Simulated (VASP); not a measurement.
## RaSe: single point with revPBE

Crystal: RaSe.

```xyz
2
Lattice="0.0000 3.3739 3.3739 3.3739 0.0000 3.3739 3.3739 3.3739 0.0000" Properties=species:S:1:pos:R:3 pbc="T T T"
Ra    3.3739    3.3739    3.3739
Se    0.0000    0.0000    0.0000
```

* Program: VASP 6.6.1
* Task: single point
* Functional: revPBE
* Potentials or basis: VASP PAW PBE potentials, release 64 (Ra_sv, Se)
* Cutoff: 500 eV
* k mesh: 6 × 6 × 6
* Occupations: gaussian, width 0.05 eV
* Spin: no spin polarisation

| Property | Result |
| --- | --- |
| Pressure | 2.8 GPa |
| Band gap on the k mesh | 2.28 eV (least direct gap 2.33 eV) |

Levels at points of the mesh, in eV from the valence-band top:
```tsv
k point	band 4	band 5	band 6	band 7	band 8	band 9	band 10	band 11	band 12	band 13
(0.00, 0.00, 0.00)	-9.87	-9.87	0.00	0.00	0.00	2.72	4.01	4.01	4.01	5.02
(0.50, 0.00, 0.00)	-9.90	-8.87	-1.95	-0.94	-0.94	5.21	5.73	6.57	6.57	7.48
(0.50, 0.50, 0.00)	-10.06	-10.06	-0.29	-0.05	-0.05	2.28	5.28	6.24	7.17	7.61
```

Run time: 19 s on 1 thread of Intel(R) Xeon(R) Platinum 8259CL CPU @ 2.50GHz (Skylake/Cascade Lake), with other jobs on the host, peak memory 0.22 GiB.

Caveat: the PAW data sets were made with another functional, which shifts forces and pressure a little; spin-orbit coupling is left out, which moves the levels of the heavy elements. A k mesh can miss the band edges.
